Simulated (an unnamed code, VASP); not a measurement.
**MgCd2SeS2 in VASP and in the unnamed code**

File INCAR:

```
PREC = Accurate
ENCUT = 600
EDIFF = 1E-7
ISMEAR = 0
SIGMA = 0.1
LREAL = F
LASPH = T
NELM = 80
ALGO = Normal
ISIF = 3
LWAVE = F
LCHARG = F
GGA = PE
IBRION = 2
NSW = 90
EDIFFG = -0.04
```

KPOINTS

```
Automatic mesh
0
Gamma
  4 4 4
```

POSCAR

```
MgCd2SeS2
1.0
    4.5062786800      0.0000000000      0.0000000000
    0.0000000000      4.5062786800      0.0000000000
    0.0000000000      0.0000000000      5.9491166400
Mg Cd Se S
1 2 1 2
Direct
    0.0000000000      0.0000000000      0.0000000000
    0.0000000000      0.5000000000      0.5000000000
    0.5000000000      0.0000000000      0.5000000000
    0.0000000000      0.0000000000      0.5000000000
    0.5000000000      0.5000000000      0.7713990200
    0.5000000000      0.5000000000      0.2286009800
```

Input for the unnamed code:

```yaml
crystal:
  lattice:
    - [4.50627868, 0.0, 0.0]
    - [0.0, 4.50627868, 0.0]
    - [0.0, 0.0, 5.94911664]
  atoms:
    - { symbol: Mg, position: [0.0, 0.0, 0.0] }
    - { symbol: Cd, position: [0.0, 0.5, 0.5] }
    - { symbol: Cd, position: [0.5, 0.0, 0.5] }
    - { symbol: Se, position: [0.0, 0.0, 0.5] }
    - { symbol: S, position: [0.5, 0.5, 0.77139902] }
    - { symbol: S, position: [0.5, 0.5, 0.22860098] }
basis:
  ecutwfc: 420
kpoints:
  mp_grid: { grid: [4, 4, 4] }
hamiltonian:
  xc: pbe
scf:
  occupations: { method: gaussian, width: 0.1 }
  lower_state_search: "off"
output:
  forces: true
  stress: true
  eigenvalues: true
relax:
  adjacent_minimum: "off"
  f_tol: 0.04
  max_steps: 70
  cell: { stress_tol: 0.4 }
```

Change from the starting cell: species swapped into the CeCr2Si2C type (P4/mmm, No. 123).

Alike in both runs: task relaxation of cell and atoms; functional PBE; k mesh 4 × 4 × 4; occupations gaussian, width 0.1 eV; no spin polarisation.

|  | VASP | unnamed code |
| --- | --- | --- |
| version | VASP 6.6.1 | unnamed code |
| potentials or method | VASP PAW PBE potentials, release 64 (Mg, Cd, Se, S), cutoff 600 eV | scalar-relativistic, plane waves, PAW |
| valence electrons in the cell | 44 | 78 |

```tsv
	VASP	unnamed code	unnamed code less VASP
gap on the k mesh at the Fermi level, each at its own relaxed structure (eV)	none	none	-
relaxed volume (Å³/atom)	25.03	25.05	+0.022
relaxed cell length with the largest relative difference (Å)	5.240	5.246	+0.0068
```

A gap of «none» marks a metal or a gap that the smearing closes. VASP's potentials hold 44 valence electrons a cell and the unnamed code's 78, so a difference there can come from the potentials and not from the codes.

Noted on VASP's run: the volume moved by over 15 %.

Cost of the runs:

- unnamed code: 88 s of wall time on 1 thread of an Arm Neoverse V1, started by `dft run input.yaml --threads 1 --pin off --max-ram 2560MiB --backend cpu --events-out ev --progress --plain --runs-dir out`.

Each time is that of a single run on a host shared with other jobs, which can slow it. The unnamed code's time covers its whole relaxation, of 11 steps. The unnamed code was a development build.
